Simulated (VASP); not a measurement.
# GaBiP4 (F-43m) in VASP: a series of runs, part 2 of 2

VASP 6.6.1. Earlier steps stand in the parts before.

### Step 3. Relaxation of cell and atoms, PBE

This run uses another cell than the first one, of 18.25 Å³/atom.

INCAR reads:

```
ALGO     = Normal         # electronic algorithm
EDIFF    = 1E-7           # SCF threshold, eV
EDIFFG   = -0.01          # ionic threshold
ENCUT    = 600            # plane-wave cutoff, eV
GGA      = PE             # functional
IBRION   = 2              # ionic algorithm
ISIF     = 3              # what is computed and relaxed
ISMEAR   = 0              # smearing method
LASPH    = True           # aspherical terms in the spheres
LCHARG   = False          # write CHGCAR
LREAL    = False          # projectors in reciprocal space
LWAVE    = False          # write WAVECAR
NELM     = 80             # most SCF steps
NSW      = 100            # ionic steps
PREC     = Accurate       # precision mode
SIGMA    = 0.1            # smearing width, eV
```

KPOINTS reads:

```
k-points
0
Gamma
  8 8 8
```

POSCAR reads:

```
GaBiP4
1.0
    0.0000000000      3.7970472889      3.7970472889
    3.7970472889      0.0000000000      3.7970472889
    3.7970472889      3.7970472889      0.0000000000
Ga Bi P
1 1 4
Direct
    0.2500000000      0.2500000000      0.2500000000
    0.0000000000      0.0000000000      0.0000000000
    0.6257700000      0.1226900000      0.6257700000
    0.6257700000      0.6257700000      0.1226900000
    0.6257700000      0.6257700000      0.6257700000
    0.1226900000      0.6257700000      0.6257700000
```

Potentials or basis: VASP PAW PBE potentials, release 64 (Ga_d, Bi_d, P).

Run with:

```bash
$ cat potpaw_PBE.64/Ga_d/POTCAR potpaw_PBE.64/Bi_d/POTCAR potpaw_PBE.64/P/POTCAR > POTCAR
$ mpirun -np 1 vasp_std > vasp.out
```

It took 44 min on 1 thread of Intel Xeon 8259CL, shared host; peak memory 0.42 GiB.

It converged, with:

```yaml
Free_energy: -25.7042 eV
Relaxed_volume: 21.77 Å³/atom
Relaxed_cell: a = 5.695 Å, b = 5.695 Å, c = 5.695 Å, α = 60.00°, β = 60.00°, γ = 60.00°
Space_group_after_relaxing_to_0.1_Å: F-43m (No. 216)
Energy_gained_by_relaxing: 119.4 meV/atom
Ionic_steps: 25
Pressure_after_relaxing: 0.0 GPa
Largest_force_after_relaxing: 0.006 eV/Å
Band_gap_on_the_k_mesh: zero (bands 24 and 25 overlap by 1.65 eV)
```

Forces on the atoms (eV/Å):
```
Ga   0.000  0.000  0.000
Bi   0.000  0.000  0.000
P    0.004 -0.004  0.004
P    0.004  0.004 -0.004
P   -0.004 -0.004 -0.004
P   -0.004  0.004  0.004
```

Step by step:
| step | energy change (eV) | largest force (eV/Å) | pressure (GPa) | volume (Å³) |
| --- | --- | --- | --- | --- |
| 1 | 0.0000 | 0.1088 | 1.16 | 109.49 |
| 2 | -0.0086 | 0.1251 | -0.19 | 111.59 |
| 3 | -0.0086 | 0.1252 | -0.20 | 111.60 |
| 4 | -0.0129 | 0.1802 | -0.27 | 111.66 |
| 5 | -0.0348 | 0.3410 | -0.41 | 111.83 |
| 6 | -0.1155 | 0.5929 | -0.37 | 112.17 |
| 7 | -0.3496 | 0.6978 | 0.88 | 112.84 |
| 8 | -0.2866 | 1.8452 | 9.89 | 114.20 |
| 9 | -0.4745 | 0.4527 | 2.49 | 113.24 |
| 10 | -0.4657 | 0.8394 | 7.00 | 113.90 |
| 11 | -0.5181 | 0.1028 | 3.97 | 113.50 |
| 12 | -0.5214 | 0.0820 | 4.63 | 113.60 |
| 13 | -0.5212 | 0.0042 | 4.36 | 113.56 |
| 14 | -0.5504 | 0.1039 | 3.51 | 114.75 |
| 15 | -0.6028 | 0.4080 | 1.19 | 118.38 |
| 16 | -0.5641 | 0.9328 | -2.62 | 125.87 |
| 17 | -0.6102 | 0.5747 | -0.05 | 120.57 |
| 18 | -0.6269 | 0.5347 | -0.06 | 121.26 |
| 19 | -0.6692 | 0.3863 | 0.03 | 123.35 |
| 20 | -0.7118 | 0.0316 | 0.60 | 127.61 |
| 21 | -0.7125 | 0.1215 | 0.74 | 128.35 |
| 22 | -0.7163 | 0.0308 | -0.12 | 130.77 |
| 23 | -0.7164 | 0.0113 | -0.01 | 130.46 |
| 24 | -0.7164 | 0.0140 | -0.02 | 130.50 |
| 25 | -0.7164 | 0.0065 | -0.01 | 130.59 |

Final structure:
```
CELL_PARAMETERS angstrom
0.00000 4.02682 4.02682
4.02682 0.00000 4.02682
4.02682 4.02682 0.00000
ATOMIC_POSITIONS crystal
Ga 0.25000 0.25000 0.25000
Bi 0.00000 0.00000 0.00000
P 0.60032 0.19904 0.60032
P 0.60032 0.60032 0.19904
P 0.60032 0.60032 0.60032
P 0.19904 0.60032 0.60032
```

Levels at points of the mesh, in eV from the Fermi level:
| k point | band 22 | band 23 | band 24 | band 25 | band 26 | band 27 |
| --- | --- | --- | --- | --- | --- | --- |
| (0.00, 0.00, 0.00) | -3.25 | -1.44 | -1.44 | -1.44 | 2.66 | 2.66 |
| (0.50, 0.00, 0.00) | -3.01 | -0.21 | -0.21 | 0.76 | 1.20 | 1.20 |
| (0.50, 0.50, 0.00) | -2.42 | -1.70 | -1.70 | 0.47 | 0.56 | 2.10 |

Caveat: the volume moved by over 15 % at a fixed basis, so the end points are rough; spin-orbit coupling is left out, which moves the levels of the heavy elements.

### Step 4. Relaxation of cell and atoms, PBE

INCAR reads:

```
SYSTEM = GaBiP4
ALGO = Normal
EDIFF = 1E-6
EDIFFG = -0.01
ENCUT = 600
GGA = PE
IBRION = 2
ISIF = 3
ISMEAR = 0
LASPH = .True.
LCHARG = .False.
LREAL = .False.
LWAVE = .False.
NELM = 100
NSW = 100
PREC = Accurate
SIGMA = 0.1
```

KPOINTS reads:

```
k-points
0
Gamma
  8 8 8
  0 0 0
```

POSCAR reads:

```
GaBiP4
1.0
    0.0000000000      4.0205858803      4.0205858803
    4.0205858803      0.0000000000      4.0205858803
    4.0205858803      4.0205858803      0.0000000000
Ga Bi P
1 1 4
Direct
    0.2500000000      0.2500000000      0.2500000000
    0.0000000000      0.0000000000      0.0000000000
    0.6008216318      0.1975351045      0.6008216318
    0.6008216318      0.6008216318      0.1975351045
    0.6008216318      0.6008216318      0.6008216318
    0.1975351045      0.6008216318      0.6008216318
```

Run with:

```bash
$ cat potpaw_PBE.64/Ga_d/POTCAR potpaw_PBE.64/Bi_d/POTCAR potpaw_PBE.64/P/POTCAR > POTCAR
$ mpirun -np 1 vasp_std > vasp.out
```

Wall time 7.9 min (1 thread of Intel Xeon 8259CL, shared host); peak memory 0.43 GiB.

It converged, with:

```
Free energy                           : -25.7083 eV
Relaxed volume                        : 21.74 Å³/atom
Relaxed cell                          : a = 5.693 Å, b = 5.693 Å, c = 5.693 Å, α = 60.00°, β = 60.00°, γ = 60.00°
Space group after relaxing (to 0.1 Å) : F-43m (No. 216)
Energy gained by relaxing             : 0.2 meV/atom
Ionic steps                           : 5
Pressure after relaxing               : 0.1 GPa
Largest force after relaxing          : 0.005 eV/Å
Band gap on the k mesh                : zero (bands 24 and 25 overlap by 1.65 eV)
```

Forces in eV/Å, atoms in the order of the input:
```
Ga   0.000  0.000  0.000
Bi   0.000  0.000  0.000
P   -0.003  0.003 -0.003
P   -0.003 -0.003  0.003
P    0.003  0.003  0.003
P    0.003 -0.003 -0.003
```

The path:
| step | energy change (eV) | largest force (eV/Å) | pressure (GPa) | volume (Å³) |
| --- | --- | --- | --- | --- |
| 1 | 0.0000 | 0.0903 | -0.20 | 129.99 |
| 2 | -0.0001 | 0.0480 | 0.34 | 129.49 |
| 3 | -0.0006 | 0.0183 | 0.10 | 129.72 |
| 4 | -0.0007 | 0.0121 | 0.09 | 129.90 |
| 5 | -0.0010 | 0.0054 | 0.06 | 130.45 |

Final structure:
```
CELL_PARAMETERS angstrom
0.00000 4.02539 4.02539
4.02539 0.00000 4.02539
4.02539 4.02539 0.00000
ATOMIC_POSITIONS crystal
Ga 0.25000 0.25000 0.25000
Bi 0.00000 0.00000 0.00000
P 0.60032 0.19903 0.60032
P 0.60032 0.60032 0.19903
P 0.60032 0.60032 0.60032
P 0.19903 0.60032 0.60032
```

Levels at points of the mesh, in eV from the Fermi level:
| k point | band 20 | band 21 | band 22 | band 23 | band 24 | band 25 | band 26 | band 27 | band 28 |
| --- | --- | --- | --- | --- | --- | --- | --- | --- | --- |
| (0.00, 0.00, 0.00) | -4.24 | -3.25 | -3.25 | -1.44 | -1.44 | -1.44 | 2.66 | 2.66 | 2.66 |
| (0.50, 0.00, 0.00) | -3.10 | -3.01 | -3.01 | -0.21 | -0.21 | 0.76 | 1.20 | 1.20 | 1.91 |
| (0.50, 0.50, 0.00) | -3.02 | -2.52 | -2.42 | -1.70 | -1.70 | 0.47 | 0.56 | 2.10 | 2.10 |

Caveat: spin-orbit coupling is left out, which moves the levels of the heavy elements.

### Step 5. Single point, RPBE

This run uses another cell than the first one, of 23.96 Å³/atom.

INCAR reads:

```
SYSTEM = GaBiP4
PREC = Accurate
ENCUT = 500
EDIFF = 1E-6
ISMEAR = 0
SIGMA = 0.1
LREAL = .FALSE.
LASPH = .TRUE.
NELM = 120
ALGO = Normal
ISIF = 2
LWAVE = .FALSE.
LCHARG = .FALSE.
GGA = RP
NBANDS = 33
GGA_COMPAT = .FALSE.
```

KPOINTS reads:

```
regular mesh
0
G
  8 8 8
  0 0 0
```

POSCAR reads:

```
GaBiP4
1.0
    0.0000000000      4.1577437634      4.1577437634
    4.1577437634      0.0000000000      4.1577437634
    4.1577437634      4.1577437634      0.0000000000
Ga Bi P
1 1 4
Direct
    0.2500000000      0.2500000000      0.2500000000
    0.0000000000      0.0000000000      0.0000000000
    0.5965466534      0.2103600398      0.5965466534
    0.5965466534      0.5965466534      0.2103600398
    0.5965466534      0.5965466534      0.5965466534
    0.2103600398      0.5965466534      0.5965466534
```

Run with:

```bash
$ cat potpaw_PBE.64/Ga_d/POTCAR potpaw_PBE.64/Bi_d/POTCAR potpaw_PBE.64/P/POTCAR > POTCAR
$ mpirun -np 1 vasp_std > vasp.out
```

It took 3 min on 1 thread of Intel Xeon (Emerald Rapids), shared host; peak memory 0.38 GiB.

The run converged. Its results:

* Free energy: -23.6785 eV
* Pressure: -0.3 GPa
* Largest force: 0.143 eV/Å
* Band gap on the k mesh: zero (bands 24 and 25 overlap by 1.51 eV)

Forces on the atoms (eV/Å):
```
Ga   0.000  0.000  0.000
Bi   0.000  0.000  0.000
P    0.082 -0.082  0.082
P    0.082  0.082 -0.082
P   -0.082 -0.082 -0.082
P   -0.082  0.082  0.082
```

Levels at points of the mesh, in eV from the Fermi level:
```
           k point  band 22  band 23  band 24  band 25  band 26  band 27
(0.00, 0.00, 0.00)    -3.16    -1.20    -1.20    -1.20     2.32     2.32
(0.50, 0.00, 0.00)    -3.09     0.03     0.03     0.61     0.93     0.93
(0.50, 0.50, 0.00)    -2.60    -1.55    -1.55     0.31     0.81     2.07
```

Caveat: the PAW data sets were made with another functional, which shifts forces and pressure a little; spin-orbit coupling is left out, which moves the levels of the heavy elements.

### Step 6. Summary

| task | level | cell | cutoff (eV) | gap on the mesh (eV) | pressure (GPa) | relaxed volume (Å³/atom) | largest force (eV/Å) |
| --- | --- | --- | --- | --- | --- | --- | --- |
| single point | PBE | a = 5.686 Å, angles 60.0°, 6 atoms, atomic positions A | 520 | none | -0.2 | - | 0.09 |
| relaxation of cell and atoms | PBE | relaxed from a = 5.370 Å, angles 60.0°, 6 atoms, atomic positions B | 600 | none | 0.0 | 21.77 | 0.01 |
| relaxation of cell and atoms | PBE | relaxed from a = 5.686 Å, angles 60.0°, 6 atoms, atomic positions A | 600 | none | 0.1 | 21.74 | 0.01 |
| single point | RPBE | a = 5.880 Å, angles 60.0°, 6 atoms, atomic positions C | 500 | none | -0.3 | - | 0.14 |

Alike in all rows: potentials or basis VASP PAW PBE potentials, release 64 (Ga_d, Bi_d, P); no spin polarisation; k mesh 8 × 8 × 8; smearing gaussian 0.1 eV.

Caveats: spin-orbit coupling is left out, which moves the levels of the heavy elements; the volume moved by over 15 % at a fixed basis, so the end points are rough (at least some runs); the PAW data sets were made with another functional, which shifts forces and pressure a little (at least some runs).

Total energies depend on the potentials used, so only differences within one code and one set of settings carry meaning.
